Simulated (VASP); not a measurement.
Here is a VASP 6.6.1 calculation.

File INCAR:

```
SYSTEM = Ga16N16O
  PREC = Accurate
  ENCUT = 520
  EDIFF = 1E-6
  ISMEAR = -1
  SIGMA = 0.01
  LREAL = Auto
  LASPH = .True.
  NELM = 120
  ALGO = Normal
  ISIF = 2
  LWAVE = .False.
  LCHARG = .False.
  GGA = PE
  NBANDS = 169
  GGA_COMPAT = .False.
  ISYM = -1
```

File KPOINTS:

```
explicit points
1
Reciprocal
  0.25000000   0.25000000   0.25000000 1
```

POSCAR

```
Ga16N16O
1.0
    6.4372426900      0.0000000000      0.0000000000
   -3.2186213500      5.5748157000      0.0000000000
    0.0000000000      0.0000000000     10.4870679900
Ga N O
16 16 1
Direct
    0.3217409278      0.1609398495      0.2530711160
    0.1465721970      0.3314281762      0.4995189318
    0.3203925319      0.1598940751      0.7365948240
    0.1366962388      0.3596834600      1.0138963541
    0.3213515593      0.6651913174      0.2554348844
    0.1463332146      0.8285070303      0.5016690084
    0.3129759147      0.6582874121      0.7547257258
    0.1433445201      0.8263144914      1.0077679491
    0.8169116291      0.1563434644      0.2555342449
    0.6509331861      0.3304485922      0.5014433019
    0.8210377956      0.1610514227      0.7531623717
    0.6754620310      0.3266746558      1.0082159294
    0.8172849613      0.6616760443      0.2556725104
    0.6471062537      0.8286718788      0.5060389620
    0.8144001118      0.6577453314      0.7536895925
    0.6478286499      0.8230232616      1.0026458310
    0.3161125932      0.1636068435      0.4413280246
    0.1530609876      0.3291495358      0.1954839047
    0.3780218863      0.1135217797      0.9337853068
    0.1468815649      0.3296900021      0.6837108338
    0.3167358068      0.6653253129      0.4414078372
    0.1491728623      0.8270379234      0.1955194724
    0.3167046004      0.6768569946      0.9442909123
    0.1447180807      0.8230282841      0.6889660682
    0.8129477573      0.1591613154      0.4411734533
    0.6568111603      0.3301353980      0.1950220025
    0.8301390472      0.1557882891      0.9428917605
    0.6560685432      0.3292056812      0.6885321051
    0.8136310961      0.6632870392      0.4423559573
    0.6511839133      0.8264917170      0.1917022949
    0.8182536661      0.6558536097      0.9437331778
    0.6475312159      0.8261234537      0.6941389154
    0.3219646405      0.3038414346     -0.0973873728
```

Potentials or basis: VASP PAW PBE potentials, release 64 (Ga_d, N, O).

The run is started by

```sh
$ cat potpaw_PBE.64/Ga_d/POTCAR potpaw_PBE.64/N/POTCAR potpaw_PBE.64/O/POTCAR > POTCAR
$ mpirun -np 1 vasp_std > vasp.out
```

Problem. What does it give for the band gap on the k mesh?

Solution. 3.38 eV.

Problem. What does it give for the largest force?

Solution. 0.156 eV/Å.

Problem. What does it give for the pressure?

Solution. 4.5 GPa.

Stress tensor (GPa, compression positive):
```
 6.64 -3.42  0.50
-3.42  1.69  0.04
 0.50  0.04  5.25
```

Timing: the PBE single point behind this (33 atoms in its input) took 3.3 min (wall time) on one MPI rank of Intel Xeon Platinum 8488C (Sapphire Rapids). The host was shared with other jobs.
